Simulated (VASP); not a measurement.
# SiAgF5 (P4/n) in VASP: single point with PBE

Aim: the single point of SiAgF5 with PBE.

All numbers are computed with VASP 6.6.1; they aren't measurements. Logs are shortened: lines on timing, memory, paths and dates and some standing lists are left out, and cuts for length are marked.

**1. The cell of the first run**

It takes space group P4/n (No. 85, tetragonal). The conventional cell has a = 7.008 Å, b = 7.008 Å, c = 4.196 Å, α = 90.00°, β = 90.00°, γ = 90.00°. Within 1.9 Å of F (site symmetry 1) lie 1 Si at 1.46 Å. F (site symmetry 4) has 2 Ag at 2.09 to 2.10 Å within 2.8 Å. Ag (site symmetry 4) has 6 F at 2.09 to 2.43 Å within 2.8 Å. Within 1.9 Å of Si (site symmetry -4) lie 4 F at 1.46 Å.

**2. Single point, PBE**

The input, INCAR:

```
PREC = Accurate
ENCUT = 600
EDIFF = 1E-6
ISMEAR = -1
SIGMA = 0.1
LREAL = F
LASPH = T
NELM = 120
ALGO = Normal
ISIF = 2
LWAVE = F
LCHARG = F
GGA = PE
NBANDS = 63
GGA_COMPAT = F
```

The input, KPOINTS:

```
Automatic mesh
0
Gamma
  4 4 6
```

The input, POSCAR:

```
SiAgF5
1.0
    7.0079950000      0.0000000000      0.0000000000
    0.0000000000      7.0079950000      0.0000000000
    0.0000000000      0.0000000000      4.1963240000
F Ag Si
10 2 2
Direct
    0.3136000000      0.5914000000      0.1984000000
    0.9086000000      0.3136000000      0.1984000000
    0.1864000000      0.9086000000      0.1984000000
    0.5914000000      0.1864000000      0.1984000000
    0.6864000000      0.4086000000      0.8016000000
    0.0914000000      0.6864000000      0.8016000000
    0.8136000000      0.0914000000      0.8016000000
    0.4086000000      0.8136000000      0.8016000000
    0.2500000000      0.2500000000      0.6934000000
    0.7500000000      0.7500000000      0.3066000000
    0.2500000000      0.2500000000      0.1923600000
    0.7500000000      0.7500000000      0.8076400000
    0.2500000000      0.7500000000      0.0000000000
    0.7500000000      0.2500000000      0.0000000000
```

Potentials or basis: VASP PAW PBE potentials, release 64 (F, Ag, Si).

The run is started by

```console
$ cat potpaw_PBE.64/F/POTCAR potpaw_PBE.64/Ag/POTCAR potpaw_PBE.64/Si/POTCAR > POTCAR
$ mpirun -np 1 vasp_std > vasp.out
```

OUTCAR:

```text
PREC = Accurate
   ENCUT = 600
   EDIFF = 1E-6
   ISMEAR = -1
   LREAL = F
   LASPH = T
   NELM = 120
   ISIF = 2
   GGA = PE

 ion  position               nearest neighbor table
   1  0.314  0.591  0.198-  13 1.46  11 2.43
   2  0.909  0.314  0.198-  14 1.46  11 2.43
   3  0.186  0.909  0.198-  13 1.46  11 2.43
   4  0.591  0.186  0.198-  14 1.46  11 2.43
   5  0.686  0.409  0.802-  14 1.46  12 2.43
   6  0.091  0.686  0.802-  13 1.46  12 2.43
   7  0.814  0.091  0.802-  14 1.46  12 2.43
   8  0.409  0.814  0.802-  13 1.46  12 2.43
   9  0.250  0.250  0.693-  11 2.09  11 2.10
  10  0.750  0.750  0.307-  12 2.09  12 2.10
  11  0.250  0.250  0.192-   9 2.09   9 2.10   2 2.43   3 2.43   4 2.43   1 2.43
  12  0.750  0.750  0.808-  10 2.09  10 2.10   7 2.43   8 2.43   5 2.43   6 2.43
  13  0.250  0.750  0.000-   1 1.46   3 1.46   6 1.46   8 1.46
  14  0.750  0.250  0.000-   2 1.46   4 1.46   5 1.46   7 1.46

  LATTYP: Found a simple tetragonal cell.
 ALAT       =     7.0079950000
 C/A-ratio  =     0.5987909523

  Lattice vectors:

 A1 = (   7.0079950000,   0.0000000000,   0.0000000000)
 A2 = (   0.0000000000,   7.0079950000,   0.0000000000)
 A3 = (   0.0000000000,   0.0000000000,   4.1963240000)

Analysis of symmetry for initial positions (statically):
=====================================================================
 Subroutine PRICEL returns:
 Original cell was already a primitive cell.

 Routine SETGRP: Setting up the symmetry group for a
 simple tetragonal supercell.

 Subroutine GETGRP returns: Found  8 space group operations
 (whereof  2 operations were pure point group operations)
 out of a pool of 16 trial point group operations.

The static configuration has the point symmetry S_2 .
 The point group associated with its full space group is C_4h.

Analysis of symmetry for dynamics (positions and initial velocities):
=====================================================================
 Subroutine PRICEL returns:
 Original cell was already a primitive cell.

 Routine SETGRP: Setting up the symmetry group for a
 simple tetragonal supercell.

 Subroutine GETGRP returns: Found  8 space group operations
 (whereof  2 operations were pure point group operations)
 out of a pool of 16 trial point group operations.

The dynamic configuration has the point symmetry S_2 .
 The point group associated with its full space group is C_4h.

 Subroutine INISYM returns: Found  8 space group operations
 (whereof  2 operations are pure point group operations),
 and found     1 'primitive' translations

----------------------------------------------------------------------------------------

                                     Primitive cell

  volume of cell :     206.0898

  direct lattice vectors                    reciprocal lattice vectors
     7.007995000  0.000000000  0.000000000     0.142694166  0.000000000  0.000000000
     0.000000000  7.007995000  0.000000000     0.000000000  0.142694166  0.000000000
     0.000000000  0.000000000  4.196324000     0.000000000  0.000000000  0.238303811

  length of vectors
     7.007995000  7.007995000  4.196324000     0.142694166  0.142694166  0.238303811

  position of ions in fractional coordinates (direct lattice)
     0.313600000  0.591400000  0.198400000
     0.908600000  0.313600000  0.198400000
     0.186400000  0.908600000  0.198400000
     0.591400000  0.186400000  0.198400000
     0.686400000  0.408600000  0.801600000
     0.091400000  0.686400000  0.801600000
     0.813600000  0.091400000  0.801600000
     0.408600000  0.813600000  0.801600000
     0.250000000  0.250000000  0.693400000
     0.750000000  0.750000000  0.306600000
     0.250000000  0.250000000  0.192360000
     0.750000000  0.750000000  0.807640000
     0.250000000  0.750000000  0.000000000
     0.750000000  0.250000000  0.000000000

  ion indices of the primitive-cell ions
   primitive index   ion index
                 1           1
                 2           2
                 3           3
                 4           4
                 5           5
                 6           6
                 7           7
                 8           8
                 9           9
                10          10
                11          11
                12          12
                13          13
                14          14

----------------------------------------------------------------------------------------

 KPOINTS: Automatic mesh

Automatic generation of k-mesh.
 Grid dimensions read from file:
 generate k-points for:    4    4    6

 Generating k-lattice:

  Cartesian coordinates                     Fractional coordinates (reciprocal lattice)
     0.035673541  0.000000000  0.000000000     0.250000000  0.000000000  0.000000000
     0.000000000  0.035673541  0.000000000     0.000000000  0.250000000  0.000000000
     0.000000000  0.000000000  0.039717302     0.000000000  0.000000000  0.166666667

  Length of vectors
     0.035673541  0.035673541  0.039717302

  Shift w.r.t. Gamma in fractional coordinates (k-lattice)
     0.000000000  0.000000000  0.000000000

 Subroutine IBZKPT returns following result:
 ===========================================

 Found     24 irreducible k-points:

 Following reciprocal coordinates:
            Coordinates               Weight
  0.000000  0.000000  0.000000      1.000000
  0.250000  0.000000  0.000000      4.000000
  0.500000  0.000000  0.000000      2.000000
  0.250000  0.250000  0.000000      4.000000
  0.500000  0.250000  0.000000      4.000000
  0.500000  0.500000  0.000000      1.000000
[... 16 lines left out ...]
  0.500000  0.250000  0.500000      4.000000
  0.500000  0.500000  0.500000      1.000000
   k-points           NKPTS =     24   k-points in BZ     NKDIM =     24   number of bands    NBANDS=     63
   number of dos      NEDOS =    301   number of ions     NIONS =     14
   total plane-waves  NPLWV = 112896
   dimension x,y,z NGX =    56 NGY =   56 NGZ =   36
   dimension x,y,z NGXF=   112 NGYF=  112 NGZF=   72
   ions per type =              10   2   2
   NGX,Y,Z   is equivalent  to a cutoff of  13.28, 13.28, 14.26 a.u.
   NGXF,Y,Z  is equivalent  to a cutoff of  26.57, 26.57, 28.52 a.u.
 SYSTEM =  unknown system
   PREC   = accura    normal or accurate (medium, high low for compatibility)
   ISTART =      0    job   : 0-new  1-cont  2-samecut
   ICHARG =      2    charge: 1-file 2-atom 10-const
   ISPIN  =      1    spin polarized calculation?
   LNONCOLLINEAR =      F non collinear calculations
   LSORBIT =      F    spin-orbit coupling
   LASPH  =      T    aspherical Exc in radial PAW
   ENCUT  =  600.0 eV  44.10 Ry    6.64 a.u.  14.00 14.00  8.38*2*pi/ulx,y,z
   NELM   =    120;   NELMIN=  2; NELMDL= -5     # of ELM steps
   EDIFF  = 0.1E-05   stopping-criterion for ELM
   LREAL  =      F    real-space projection
[... 7 lines left out ...]
   TEBEG  =    0.0;   TEEND  =   0.0 temperature during run
   PSTRESS=    0.0 pullay stress
   NELECT =     100.0000    total number of electrons
   NUPDOWN=      -1.0000    fix difference up-down
   EMIN   =  10.00;   EMAX   =-10.00  energy-range for DOS
   EFERMI =   0.00;   METHOD = LEGACY
   ISMEAR =    -1;   SIGMA  =   0.10  broadening in eV -4-tet -1-fermi 0-gaus
   EFERMI_NEDOS =   21; number of points for ismear=-14 and -15
   IALGO  =     38    algorithm
   IMIX   =      4    mixing-type and parameters
     AMIX     =   0.40;   BMIX     =  1.00
     AMIX_MAG =   1.60;   BMIX_MAG =  1.00
  volume/ion in A,a.u.               =      14.72        99.34
  Fermi-wavevector in a.u.,A,eV,Ry     =   1.286439  2.431018 22.516637  1.654926
  Thomas-Fermi vector in A             =   2.418514
   LORBIT       =      0    0 simple, 1 ext, 2 COOP (PROOUT), +10 PAW based schemes
   GGA     = PE    functional components
   LHFCALC =     F    Hartree Fock is set to
   AEXX    =    0.0000 exact exchange contribution
   IVDW    =     0    specifies the selected vdW correction
   LEPSILON=     F    determine dielectric tensor
   LRPA    =     F    only Hartree local field effects (RPA)
 non-spin polarized calculation
  energy-cutoff  :      600.00
  volume of cell :      206.09
 maximum number of plane-waves:      6918
 NGX is ok and might be reduce to    56

 number of electron     100.0000024 magnetization

 Free energy of the ion-electron system (eV)
  ---------------------------------------------------
  ext. energy  EPLUGINS =         0.00000000
  ---------------------------------------------------
  free energy    TOTEN  =       -63.74956616 eV

  energy without entropy =      -63.74950454  energy(sigma->0) =      -63.74953535

 E-fermi :   3.3761     XC(G=0):  -8.6959

 val. band max:        2.4110310452   @ k =   0.5000   0.5000   0.5000
 cond. band min:       4.0534867986   @ k =   0.0000   0.0000   0.0000
 fundamental gap:      1.6424557535
 Fermi energy:         3.3760839431

 k-point     1 :       0.0000    0.0000    0.0000
  band No.  band energies     occupation
      1     -26.1857      2.00000
      2     -26.1543      2.00000
      3     -24.8437      2.00000
      4     -24.8437      2.00000
      5     -24.8256      2.00000
      6     -24.8256      2.00000
[... 54 lines left out ...]
     61      11.7738      0.00000
     62      11.8120      0.00000

 k-point     2 :       0.2500    0.0000    0.0000
  band No.  band energies     occupation
      1     -26.1803      2.00000
      2     -26.1581      2.00000
      3     -24.8432      2.00000
      4     -24.8412      2.00000
      5     -24.8303      2.00000
      6     -24.8285      2.00000
[... 1428 lines left out ...]
      5     -24.8410      2.00000
      6     -24.8410      2.00000
[... 54 lines left out ...]
     61      11.8144      0.00000
     62      11.8144      0.00000
 [bands above 62 left out]

------------------------ aborting loop because EDIFF is reached ----------------------------------------

  FORCE on cell =-STRESS in cart. coord.  units (eV):
  Direction    XX          YY          ZZ          XY          YZ          ZX
  --------------------------------------------------------------------------------------
  -------------------------------------------------------------------------------------
  Total       36.4767121     36.4767121     33.7149434      0.0000000     -0.0000000      0.0000000
  in kB      283.5761408    283.5761408    262.1056833      0.0000004     -0.0000000      0.0000000
  external PRESSURE =     276.4193217 kB  Pullay stress =       0.0000000 kB

 VOLUME and BASIS-vectors are now :
 -----------------------------------------------------------------------------
  energy-cutoff  :      600.00
  volume of cell :      206.09
      direct lattice vectors                 reciprocal lattice vectors
     7.007995000  0.000000000  0.000000000     0.142694166  0.000000000  0.000000000
     0.000000000  7.007995000  0.000000000     0.000000000  0.142694166  0.000000000
     0.000000000  0.000000000  4.196324000     0.000000000  0.000000000  0.238303811

 POSITION                                       TOTAL-FORCE (eV/Angst)
 -----------------------------------------------------------------------------------
      2.19771      4.14453      0.83255         2.246876     -4.498411      4.050519
      6.36746      2.19771      0.83255         4.498411      2.246876      4.050519
      1.30629      6.36746      0.83255        -2.246876      4.498411      4.050519
      4.14453      1.30629      0.83255        -4.498411     -2.246876      4.050519
      4.81029      2.86347      3.36377        -2.246876      4.498411     -4.050519
      0.64053      4.81029      3.36377        -4.498411     -2.246876     -4.050519
      5.70170      0.64053      3.36377         2.246876     -4.498411     -4.050519
      2.86347      5.70170      3.36377         4.498411      2.246876     -4.050519
      1.75200      1.75200      2.90973        -0.000000      0.000000     -0.000332
      5.25600      5.25600      1.28659        -0.000000      0.000000      0.000332
      1.75200      1.75200      0.80720        -0.000000     -0.000000      0.170274
      5.25600      5.25600      3.38912        -0.000000     -0.000000     -0.170274
      1.75200      5.25600      0.00000        -0.000000      0.000000     -0.000000
      5.25600      1.75200      0.00000        -0.000000     -0.000000      0.000000
 -----------------------------------------------------------------------------------
    total drift:                                0.000000      0.000000     -0.000000

  FREE ENERGIE OF THE ION-ELECTRON SYSTEM (eV)
  ---------------------------------------------------
  free  energy   TOTEN  =       -63.7495661634 eV

  energy  without entropy=      -63.7495045373  energy(sigma->0) =      -63.74953535
```

It took 11 min on 1 thread of Intel Xeon (Emerald Rapids), shared host; peak memory 0.49 GiB.

Results:

```
Free energy            : -63.7496 eV
Pressure               : 27.6 GPa
Largest force          : 6.457 eV/Å
Band gap on the k mesh : 1.64 eV (least direct gap 3.05 eV)
```

Forces on the atoms (eV/Å):
```
F    2.247 -4.498  4.051
F    4.498  2.247  4.051
F   -2.247  4.498  4.051
F   -4.498 -2.247  4.051
F   -2.247  4.498 -4.051
F   -4.498 -2.247 -4.051
F    2.247 -4.498 -4.051
F    4.498  2.247 -4.051
F    0.000  0.000  0.000
F    0.000  0.000  0.000
Ag   0.000  0.000  0.170
Ag   0.000  0.000 -0.170
Si   0.000  0.000  0.000
Si   0.000  0.000  0.000
```

Levels at points of the mesh, in eV from the valence-band top:
```csv
k point,band 47,band 48,band 49,band 50,band 51,band 52,band 53,band 54
"(0.00, 0.00, 0.00)",-1.74,-1.71,-1.48,-1.45,1.64,3.87,5.69,5.80
"(0.50, 0.00, 0.00)",-1.69,-1.69,-1.43,-1.43,2.66,2.66,5.53,5.53
"(0.50, 0.50, 0.00)",-1.63,-1.63,-1.41,-1.41,3.31,3.31,4.01,4.01
"(0.00, 0.00, 0.50)",-1.01,-1.01,-0.18,-0.08,4.50,5.10,6.76,7.00
"(0.50, 0.00, 0.50)",-1.01,-1.01,-0.06,-0.06,5.14,5.14,5.70,5.70
"(0.50, 0.50, 0.50)",-1.01,-1.01,0.00,0.00,5.58,5.58,5.76,5.76
```

Caveat: the cell stands under pressure; forces of over 1 eV/Å act on the atoms, so gaps and moduli don't describe the material at rest. A k mesh can miss the band edges.
